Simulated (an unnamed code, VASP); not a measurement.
**One calculation of NaF, two programs**

POSCAR

```
NaF
1.0
    0.0000000000      2.5099987724      2.5312613679
    2.5099987724      0.0000000000      2.5312613679
    2.5099987724      2.5099987724      0.0000000000
Na F
1 1
Direct
    0.0000000000      0.0000000000      0.0000000000
    0.2500000000      0.2500000000      0.2500000000
```

Contents of INCAR.step1:

```
PREC = Accurate
ENCUT = 520
ISMEAR = 0
SIGMA = 0.01
LREAL = F
LASPH = T
NELM = 100
NBANDS = 14
GGA = PE
ALGO = Normal
EDIFF = 1E-4
LWAVE = T
LCHARG = F
```

The input INCAR.step2:

```
PREC = Accurate
ENCUT = 520
EDIFF = 1E-7
ISMEAR = 0
SIGMA = 0.01
LREAL = F
LASPH = T
NELM = 100
ALGO = Normal
ISIF = 2
LWAVE = F
LCHARG = F
METAGGA = R2SCAN
LMIXTAU = T
NBANDS = 14
ISTART = 1
```

Contents of KPOINTS:

```
regular mesh
0
Gamma
  8 8 8
```

Input for the unnamed code:

```yaml
crystal:
  lattice:
    - [0.0, 2.5099987724, 2.5312613679]
    - [2.5099987724, 0.0, 2.5312613679]
    - [2.5099987724, 2.5099987724, 0.0]
  atoms:
    - { symbol: Na, position: [0.0, 0.0, 0.0] }
    - { symbol: F, position: [0.25, 0.25, 0.25] }
kpoints:
  mp_grid: { grid: [8, 8, 8] }
  band_path:
    path:
      - [0.0, 0.0, 0.0]
      - [-0.5, -0.5, 0.0]
      - [-0.375, -0.375, 0.25]
      - [-0.375, 0.0, 0.375]
      - [0.0, 0.0, 0.5]
      - [-0.5, -0.25, 0.25]
    npoints: 1
hamiltonian:
  xc: r2scan
scf:
  occupations: { method: fixed }
  n_extra_bands: 4
output:
  forces: true
  stress: true
  eigenvalues: true
```

Change from the starting cell: biaxial_xy strain -0.8%.

Alike in both runs: task single point; functional r2SCAN; k mesh 8 × 8 × 8; no spin polarisation.

|  | VASP | unnamed code |
| --- | --- | --- |
| version | VASP 6.6.1 | unnamed code |
| potentials or method | VASP PAW PBE potentials, release 64 (Na_pv, F) | plane waves, PAW |
| plane-wave cutoff (eV) | 520 | 500 |
| occupations | gaussian, width 0.01 eV | fixed |
| valence electrons in the cell | 14 | 16 |

The unnamed code gave:

* gap on the k mesh at the Fermi level (eV): 6.31
* pressure (GPa): 0.7

Task: What did VASP give for the same quantities?

Result: gap on the k mesh at the Fermi level (eV): 6.33; pressure (GPa): 0.3.

VASP's potentials were made for PBE, not for r2SCAN. VASP's potentials hold 14 valence electrons a cell and the unnamed code's 16, so a difference there can come from the potentials and not from the codes.
